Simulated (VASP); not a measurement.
## Cu64Si (a cell with a defect): single point with PBE

Cu64Si (a cell with a defect):

```
CELL_PARAMETERS angstrom
0.00000 7.26070 7.26070
7.26070 0.00000 7.26070
7.26070 7.26070 0.00000
ATOMIC_POSITIONS crystal
Cu 0.99699 0.99729 0.00302
Cu 0.99803 0.99815 0.24994
Cu 0.99797 0.99811 0.50212
Cu 0.99801 0.99825 0.75420
Cu 0.00000 0.24883 0.00005
Cu 0.99950 0.24330 0.25472
Cu 0.99954 0.24333 0.50274
Cu 0.00001 0.24894 0.75135
Cu 0.99796 0.49730 0.00199
Cu 0.00046 0.49653 0.25159
Cu 0.99805 0.49734 0.50291
Cu 0.99496 0.50025 0.75253
Cu 0.99661 0.74646 0.00335
Cu 0.99664 0.74643 0.25382
Cu 0.99506 0.75356 0.50168
Cu 0.99508 0.75363 0.74998
Cu 0.24866 0.00034 0.99994
Cu 0.24314 0.99982 0.25465
Cu 0.24314 0.99985 0.50258
Cu 0.24869 0.00039 0.75123
Cu 0.24751 0.24783 0.00494
Cu 0.24776 0.24817 0.25213
Cu 0.24754 0.24781 0.50001
Cu 0.25067 0.25108 0.74928
Cu 0.24998 0.49883 0.00477
Cu 0.25000 0.49877 0.24667
Cu 0.22528 0.50958 0.49063
Cu 0.22513 0.50966 0.77486
Cu 0.24570 0.75051 0.00198
Cu 0.24507 0.75256 0.24775
Cu 0.26056 0.73431 0.50271
Cu 0.24506 0.75262 0.75478
Cu 0.49716 0.99830 0.00182
Cu 0.49637 0.00084 0.25150
Cu 0.49722 0.99836 0.50284
Cu 0.49994 0.99537 0.75247
Cu 0.49843 0.25035 0.00480
Cu 0.49840 0.25036 0.24673
Cu 0.50907 0.22573 0.49083
Cu 0.50914 0.22574 0.77471
Cu 0.49783 0.49817 0.00207
Cu 0.49736 0.49759 0.26580
Cu 0.56506 0.56534 0.43493
Cu 0.49726 0.49767 0.73946
Cu 0.49720 0.74556 0.00050
Cu 0.48883 0.77150 0.22869
Cu 0.48879 0.77156 0.51118
Cu 0.49718 0.74562 0.75692
Cu 0.74624 0.99687 0.00327
Cu 0.74626 0.99688 0.25376
Cu 0.75323 0.99554 0.50157
Cu 0.75322 0.99561 0.74988
Cu 0.75011 0.24600 0.00203
Cu 0.75225 0.24527 0.24781
Cu 0.73414 0.26076 0.50266
Cu 0.75223 0.24539 0.75484
Cu 0.74521 0.49745 0.00051
Cu 0.77112 0.48912 0.22868
Cu 0.77122 0.48911 0.51118
Cu 0.74520 0.49757 0.75693
Cu 0.74836 0.74868 0.99939
Cu 0.74283 0.74308 0.25711
Cu 0.74837 0.74869 0.50372
Cu 0.74769 0.74808 0.75224
Si 0.42025 0.42094 0.57960
```

- Program: VASP 6.6.1
- Task: single point
- Functional: PBE
- Potentials or basis: VASP PAW PBE potentials, release 64 (Cu, Si)
- Cutoff: 520 eV
- k mesh: 2 × 2 × 2
- Occupations: methfessel-paxton, width 0.1 eV
- Spin: no spin polarisation

```
Pressure               : 5.4 GPa
Largest force          : 0.026 eV/Å
Band gap on the k mesh : zero (bands 354 and 355 overlap by 0.41 eV)
```

Forces on the atoms (eV/Å):
```
Cu  -0.002  0.000 -0.003
Cu  -0.002 -0.005 -0.003
Cu   0.000 -0.002 -0.001
Cu   0.002  0.000 -0.003
Cu  -0.001 -0.002  0.005
Cu   0.003 -0.001 -0.001
Cu   0.000 -0.003 -0.001
Cu   0.001  0.001  0.002
Cu  -0.001  0.000  0.005
Cu   0.002 -0.002  0.001
Cu   0.001  0.001  0.003
Cu  -0.002  0.001  0.001
Cu   0.000 -0.001  0.000
Cu   0.000 -0.001  0.000
Cu  -0.005  0.003  0.004
Cu  -0.003  0.001  0.000
Cu   0.000 -0.001  0.002
Cu  -0.002  0.000 -0.002
Cu   0.002  0.001 -0.001
Cu   0.002  0.001  0.000
Cu  -0.001 -0.001 -0.002
Cu   0.000  0.003 -0.002
Cu   0.000 -0.002 -0.002
Cu   0.001  0.000 -0.001
Cu  -0.002  0.001 -0.001
Cu   0.000  0.001  0.001
Cu   0.003 -0.016 -0.010
Cu   0.007 -0.002 -0.007
Cu   0.002 -0.001 -0.002
Cu   0.000  0.000 -0.001
Cu   0.007 -0.010  0.001
Cu   0.004  0.002 -0.001
Cu   0.005 -0.002  0.004
Cu  -0.002  0.001 -0.002
Cu   0.002 -0.003  0.002
Cu   0.001 -0.001  0.000
Cu  -0.002 -0.002  0.000
Cu   0.000  0.002  0.002
Cu  -0.020  0.004 -0.005
Cu  -0.005  0.016 -0.009
Cu   0.002  0.000  0.000
Cu  -0.004 -0.007 -0.003
Cu  -0.001  0.001  0.026
Cu   0.006  0.006  0.000
Cu  -0.001 -0.001 -0.001
Cu   0.003  0.010  0.000
Cu  -0.011 -0.001  0.002
Cu   0.000  0.002  0.000
Cu   0.002  0.001  0.000
Cu  -0.001 -0.001 -0.001
Cu   0.001 -0.001  0.001
Cu  -0.001  0.000  0.000
Cu  -0.001  0.002 -0.001
Cu   0.001 -0.002 -0.001
Cu  -0.004  0.004  0.002
Cu   0.001  0.002 -0.001
Cu  -0.001 -0.001  0.001
Cu   0.010  0.006 -0.002
Cu  -0.002 -0.009 -0.002
Cu   0.000  0.002  0.000
Cu   0.002  0.004  0.001
Cu   0.001  0.000 -0.006
Cu  -0.003 -0.002  0.000
Cu   0.000  0.000  0.000
Si   0.003  0.002  0.011
```

Levels at points of the mesh, in eV from the Fermi level:
```
           k point  band 350  band 351  band 352  band 353  band 354  band 355  band 356  band 357  band 358  band 359
(0.00, 0.00, 0.00)     -0.29     -0.29      0.32      0.32      0.38      0.59      0.69      0.69      0.76      0.76
(0.50, 0.00, 0.00)     -0.18     -0.17     -0.15     -0.14     -0.13     -0.03      0.00      0.06      0.11      0.15
(0.00, 0.50, 0.00)     -0.18     -0.18     -0.15     -0.14     -0.13     -0.03      0.00      0.06      0.11      0.15
(0.00, 0.00, 0.50)     -0.18     -0.18     -0.15     -0.14     -0.13     -0.03      0.00      0.06      0.11      0.15
(0.50, 0.50, 0.50)     -0.18     -0.18     -0.15     -0.14     -0.13     -0.03      0.00      0.06      0.11      0.15
(0.50, 0.50, 0.00)     -0.46     -0.46     -0.36      0.00      0.00      0.13      0.13      0.15      0.19      0.19
(0.00, 0.50, 0.50)     -0.42     -0.40     -0.34     -0.05      0.01      0.09      0.10      0.15      0.17      0.19
(0.50, 0.00, 0.50)     -0.42     -0.40     -0.34     -0.05      0.01      0.09      0.10      0.15      0.17      0.19
```

It took 12 min on 1 × NVIDIA H100 80GB with 1 thread of Intel(R) Xeon(R) Platinum 8481C CPU @ 2.70GHz (Sapphire Rapids) (shared host), peak memory 2.7 GiB.

Caveat: the k points lie up to 0.37 Å⁻¹ apart.
